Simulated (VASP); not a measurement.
# CoRu2 (Fm-3m) in VASP: a series of runs

Runs on CoRu2. Level: r2SCAN. Tasks: single point, relaxation of cell and atoms.

All numbers are computed with VASP 6.6.1; they aren't measurements. Logs are shortened: lines on timing, memory, paths and dates and some standing lists are left out, and cuts for length are marked.

## Step 1: The cell of the first run

It takes space group Fm-3m (No. 225, cubic). The conventional cell has a = 5.568 Å, b = 5.568 Å, c = 5.568 Å, α = 90.00°, β = 90.00°, γ = 90.00°. Co (site symmetry m-3m) has 8 Ru at 2.41 Å within 3.2 Å. Within 3.2 Å of Ru (site symmetry -43m) lie 4 Co at 2.41 Å and 6 Ru at 2.78 Å.

## Step 2: Single point, r2SCAN, collinear spin, ferromagnetic start

POSCAR reads:

```
CoRu2
1.0
    0.0000000000      2.7841514873      2.7841514873
    2.7841514873      0.0000000000      2.7841514873
    2.7841514873      2.7841514873      0.0000000000
Co Ru
1 2
Direct
    0.0000000000      0.0000000000      0.0000000000
    0.2500000000      0.2500000000      0.2500000000
    0.7500000000      0.7500000000      0.7500000000
```

INCAR.step1 reads:

```
PREC = Accurate
ENCUT = 520
ISMEAR = 0
SIGMA = 0.1
LREAL = F
LASPH = T
NELM = 150
ISPIN = 2
MAGMOM = 1.22 0.35 0.35
LMAXMIX = 4
NBANDS = 30
GGA = PE
ALGO = Normal
EDIFF = 1E-4
LWAVE = T
LCHARG = F
```

INCAR.step2 reads:

```
PREC = Accurate
ENCUT = 520
EDIFF = 1E-6
ISMEAR = 0
SIGMA = 0.1
LREAL = F
LASPH = T
NELM = 150
ALGO = Normal
ISIF = 2
LWAVE = F
LCHARG = F
ISPIN = 2
MAGMOM = 1.22 0.35 0.35
LORBIT = 11
LMAXMIX = 4
METAGGA = R2SCAN
LMIXTAU = T
NBANDS = 30
ISTART = 1
```

KPOINTS reads:

```
Automatic mesh
0
Gamma
  6 6 6
```

Potentials or basis: VASP PAW PBE potentials, release 64 (Co, Ru_pv).

On the command line:

```bash
cat potpaw_PBE.64/Co/POTCAR potpaw_PBE.64/Ru_pv/POTCAR > POTCAR
cp INCAR.step1 INCAR
mpirun -np 1 vasp_std > vasp.out
cp INCAR.step2 INCAR
mpirun -np 1 vasp_std > vasp.out
```

OUTCAR:

```text
PREC = Accurate
   ENCUT = 520
   EDIFF = 1E-6
   ISMEAR = 0
   LREAL = F
   LASPH = T
   NELM = 150
   ISIF = 2
   ISPIN = 2
   LORBIT = 11
   METAGGA = R2SCAN
   ISTART = 1

 ion  position               nearest neighbor table
   1  0.000  0.000  0.000-   3 2.41   3 2.41   3 2.41   2 2.41   3 2.41   2 2.41   2 2.41   2 2.41

   2  0.250  0.250  0.250-   1 2.41   1 2.41   1 2.41   1 2.41   3 2.78   3 2.78   3 2.78   3 2.78
                             3 2.78   3 2.78
   3  0.750  0.750  0.750-   1 2.41   1 2.41   1 2.41   1 2.41   2 2.78   2 2.78   2 2.78   2 2.78
                             2 2.78   2 2.78

  LATTYP: Found a face centered cubic cell.
 ALAT       =     5.5683029746

  Lattice vectors:

 A1 = (   0.0000000000,   2.7841514873,   2.7841514873)
 A2 = (   2.7841514873,   0.0000000000,   2.7841514873)
 A3 = (   2.7841514873,   2.7841514873,   0.0000000000)

Analysis of symmetry for initial positions (statically):
=====================================================================
 Subroutine PRICEL returns:
 Original cell was already a primitive cell.

 Routine SETGRP: Setting up the symmetry group for a
 face centered cubic supercell.

 Subroutine GETGRP returns: Found 48 space group operations
 (whereof 48 operations were pure point group operations)
 out of a pool of 48 trial point group operations.

The static configuration has the point symmetry O_h .

Analysis of symmetry for dynamics (positions and initial velocities):
=====================================================================
 Subroutine PRICEL returns:
 Original cell was already a primitive cell.

 Routine SETGRP: Setting up the symmetry group for a
 face centered cubic supercell.

 Subroutine GETGRP returns: Found 48 space group operations
 (whereof 48 operations were pure point group operations)
 out of a pool of 48 trial point group operations.

The dynamic configuration has the point symmetry O_h .

Analysis of structural, dynamic, and magnetic symmetry:
=====================================================================
 Subroutine PRICEL returns:
 Original cell was already a primitive cell.

 Routine SETGRP: Setting up the symmetry group for a
 face centered cubic supercell.

 Subroutine GETGRP returns: Found 48 space group operations
 (whereof 48 operations were pure point group operations)
 out of a pool of 48 trial point group operations.

The overall configuration has the point symmetry O_h .

 Subroutine INISYM returns: Found 48 space group operations
 (whereof 48 operations are pure point group operations),
 and found     1 'primitive' translations

----------------------------------------------------------------------------------------

                                     Primitive cell

  volume of cell :      43.1627

  direct lattice vectors                    reciprocal lattice vectors
     0.000000000  2.784151487  2.784151487    -0.179587929  0.179587929  0.179587929
     2.784151487  0.000000000  2.784151487     0.179587929 -0.179587929  0.179587929
     2.784151487  2.784151487  0.000000000     0.179587929  0.179587929 -0.179587929

  length of vectors
     3.937384793  3.937384793  3.937384793     0.311055418  0.311055418  0.311055418

  position of ions in fractional coordinates (direct lattice)
     0.000000000  0.000000000  0.000000000
     0.250000000  0.250000000  0.250000000
     0.750000000  0.750000000  0.750000000

  ion indices of the primitive-cell ions
   primitive index   ion index
                 1           1
                 2           2
                 3           3

----------------------------------------------------------------------------------------

 KPOINTS: Automatic mesh

Automatic generation of k-mesh.
 Grid dimensions read from file:
 generate k-points for:    6    6    6

 Generating k-lattice:

  Cartesian coordinates                     Fractional coordinates (reciprocal lattice)
    -0.029931322  0.029931322  0.029931322     0.166666667  0.000000000  0.000000000
     0.029931322 -0.029931322  0.029931322     0.000000000  0.166666667  0.000000000
     0.029931322  0.029931322 -0.029931322     0.000000000  0.000000000  0.166666667

  Length of vectors
     0.051842570  0.051842570  0.051842570

  Shift w.r.t. Gamma in fractional coordinates (k-lattice)
     0.000000000  0.000000000  0.000000000

 Subroutine IBZKPT returns following result:
 ===========================================

 Found     16 irreducible k-points:

 Following reciprocal coordinates:
            Coordinates               Weight
  0.000000  0.000000  0.000000      1.000000
  0.166667  0.000000  0.000000      8.000000
  0.333333  0.000000  0.000000      8.000000
  0.500000  0.000000  0.000000      4.000000
  0.166667  0.166667  0.000000      6.000000
  0.333333  0.166667  0.000000     24.000000
[... 8 lines left out ...]
 -0.333333  0.333333  0.166667     24.000000
 -0.333333  0.500000  0.166667     12.000000
   k-points           NKPTS =     16   k-points in BZ     NKDIM =     16   number of bands    NBANDS=     30
   number of dos      NEDOS =    301   number of ions     NIONS =      3
   total plane-waves  NPLWV =  27000
   dimension x,y,z NGX =    30 NGY =   30 NGZ =   30
   dimension x,y,z NGXF=    60 NGYF=   60 NGZF=   60
   ions per type =               1   2
   NGX,Y,Z   is equivalent  to a cutoff of  12.67, 12.67, 12.67 a.u.
   NGXF,Y,Z  is equivalent  to a cutoff of  25.33, 25.33, 25.33 a.u.
 SYSTEM =  unknown system
   PREC   = accura    normal or accurate (medium, high low for compatibility)
   ISTART =      1    job   : 0-new  1-cont  2-samecut
   ICHARG =      0    charge: 1-file 2-atom 10-const
   ISPIN  =      2    spin polarized calculation?
   LNONCOLLINEAR =      F non collinear calculations
   LSORBIT =      F    spin-orbit coupling
   LASPH  =      T    aspherical Exc in radial PAW
   ENCUT  =  520.0 eV  38.22 Ry    6.18 a.u.   7.32  7.32  7.32*2*pi/ulx,y,z
   NELM   =    150;   NELMIN=  2; NELMDL=  0     # of ELM steps
   EDIFF  = 0.1E-05   stopping-criterion for ELM
   LREAL  =      F    real-space projection
   EDIFFG = 0.1E-04   stopping-criterion for IOM
   NSW    =      0    number of steps for IOM
   IBRION =     -1    ionic relax: 0-MD 1-quasi-New 2-CG
   NFREE  =      0    steps in history (QN), initial steepest desc. (CG)
   ISIF   =      2    stress and relaxation
   ISYM   =      2    0-nonsym 1-usesym 2-fastsym
   POTIM  = 0.5000    time-step for ionic-motion
   TEBEG  =    0.0;   TEEND  =   0.0 temperature during run
   PSTRESS=    0.0 pullay stress
   NELECT =      37.0000    total number of electrons
   NUPDOWN=      -1.0000    fix difference up-down
   EMIN   =  10.00;   EMAX   =-10.00  energy-range for DOS
   EFERMI =   0.00;   METHOD = LEGACY
   ISMEAR =     0;   SIGMA  =   0.10  broadening in eV -4-tet -1-fermi 0-gaus
   EFERMI_NEDOS =   21; number of points for ismear=-14 and -15
   IALGO  =     38    algorithm
   IMIX   =      4    mixing-type and parameters
     AMIX     =   0.40;   BMIX     =  1.00
     AMIX_MAG =   1.60;   BMIX_MAG =  1.00
  volume/ion in A,a.u.               =      14.39        97.09
  Fermi-wavevector in a.u.,A,eV,Ry     =   1.555151  2.938809 32.905614  2.418494
  Thomas-Fermi vector in A             =   2.659134
   LORBIT       =     11    0 simple, 1 ext, 2 COOP (PROOUT), +10 PAW based schemes
   METAGGA = R2SCAN    functional components
   LHFCALC =     F    Hartree Fock is set to
   AEXX    =    0.0000 exact exchange contribution
   IVDW    =     0    specifies the selected vdW correction
   LEPSILON=     F    determine dielectric tensor
   LRPA    =     F    only Hartree local field effects (RPA)
 spin polarized calculation
 Gauss-broadening in eV      SIGMA  =   0.10
  energy-cutoff  :      520.00
  volume of cell :       43.16
 maximum number of plane-waves:      1211
 NGX is ok and might be reduce to    30

 number of electron      36.9999995 magnetization       2.2258692

 Free energy of the ion-electron system (eV)
  ---------------------------------------------------
  ext. energy  EPLUGINS =         0.00000000
  ---------------------------------------------------
  free energy    TOTEN  =       -61.84638184 eV

  energy without entropy =      -61.83574827  energy(sigma->0) =      -61.84106505

 E-fermi :   9.9260     XC(G=0): -14.0301

 val. band max:        9.8654486967   @ k =   0.5000   0.5000   0.0000
 cond. band min:       9.9276986832   @ k =   0.5000   0.0000   0.0000
 fundamental gap:      0.0622499864
 Fermi energy:         9.9260116903

 spin component 1

 k-point     1 :       0.0000    0.0000    0.0000
  band No.  band energies     occupation
      1     -34.4512      1.00000
      2     -34.4511      1.00000
      3     -34.4511      1.00000
      4     -34.1131      1.00000
      5     -34.1131      1.00000
      6     -34.1131      1.00000
[... 517 lines left out ...]
     29      22.6195      0.00000
     30      25.1763      0.00000
 Fermi energy:         9.9260116903

 spin component 2

 k-point     1 :       0.0000    0.0000    0.0000
  band No.  band energies     occupation
      1     -34.0110      1.00000
      2     -34.0110      1.00000
      3     -34.0110      1.00000
      4     -33.6661      1.00000
      5     -33.6661      1.00000
      6     -33.6661      1.00000
[... 517 lines left out ...]
     29      22.9048      0.00000
     30      25.5492      0.00000

------------------------ aborting loop because EDIFF is reached ----------------------------------------

  FORCE on cell =-STRESS in cart. coord.  units (eV):
  Direction    XX          YY          ZZ          XY          YZ          ZX
  --------------------------------------------------------------------------------------
  -------------------------------------------------------------------------------------
  Total        0.0914354      0.0914354      0.0914354      0.0000000      0.0000000      0.0000000
  in kB        3.3940342      3.3940342      3.3940342      0.0000000      0.0000000      0.0000000
  external PRESSURE =       3.3940342 kB  Pullay stress =       0.0000000 kB

 VOLUME and BASIS-vectors are now :
 -----------------------------------------------------------------------------
  energy-cutoff  :      520.00
  volume of cell :       43.16
      direct lattice vectors                 reciprocal lattice vectors
     0.000000000  2.784151487  2.784151487    -0.179587929  0.179587929  0.179587929
     2.784151487  0.000000000  2.784151487     0.179587929 -0.179587929  0.179587929
     2.784151487  2.784151487  0.000000000     0.179587929  0.179587929 -0.179587929

 POSITION                                       TOTAL-FORCE (eV/Angst)
 -----------------------------------------------------------------------------------
      0.00000      0.00000      0.00000         0.000000      0.000000      0.000000
      1.39208      1.39208      1.39208        -0.000000     -0.000000      0.000000
      4.17623      4.17623      4.17623         0.000000      0.000000     -0.000000
 -----------------------------------------------------------------------------------
    total drift:                               -0.000000     -0.000000      0.000000

  FREE ENERGIE OF THE ION-ELECTRON SYSTEM (eV)
  ---------------------------------------------------
  free  energy   TOTEN  =       -61.8463818363 eV

  energy  without entropy=      -61.8357482702  energy(sigma->0) =      -61.84106505

 total charge

# of ion       s       p       d       tot
------------------------------------------
    1        0.611   0.713   7.232   8.557
    2        0.406   6.239   5.978  12.623
    3        0.406   6.239   5.978  12.623
--------------------------------------------------
tot          1.424  13.191  19.189  33.803

 magnetization (x)

# of ion       s       p       d       tot
------------------------------------------
    1       -0.002  -0.020   1.468   1.446
    2       -0.013  -0.013   0.410   0.384
    3       -0.013  -0.013   0.410   0.384
--------------------------------------------------
tot         -0.028  -0.046   2.288   2.213
```

It took 2 min on 1 thread of AMD EPYC 9R45 (Zen 5), shared host; peak memory 0.19 GiB.

Results:

```yaml
Free_energy: -61.8464 eV
Pressure: 0.3 GPa
Net_moment: 2.23 μB per cell
Site_moments: Co +1.45; Ru +0.38 μB
Valence_electrons_inside_the_program's_atomic_spheres: Co 8.56; Ru 12.62
```

Caveat: an empty level that is flat over the whole mesh can mark a ghost state of the potentials, or a narrow d or f band; the PAW data sets were made with another functional, which shifts forces and pressure a little.

[end of part 1 of 2]
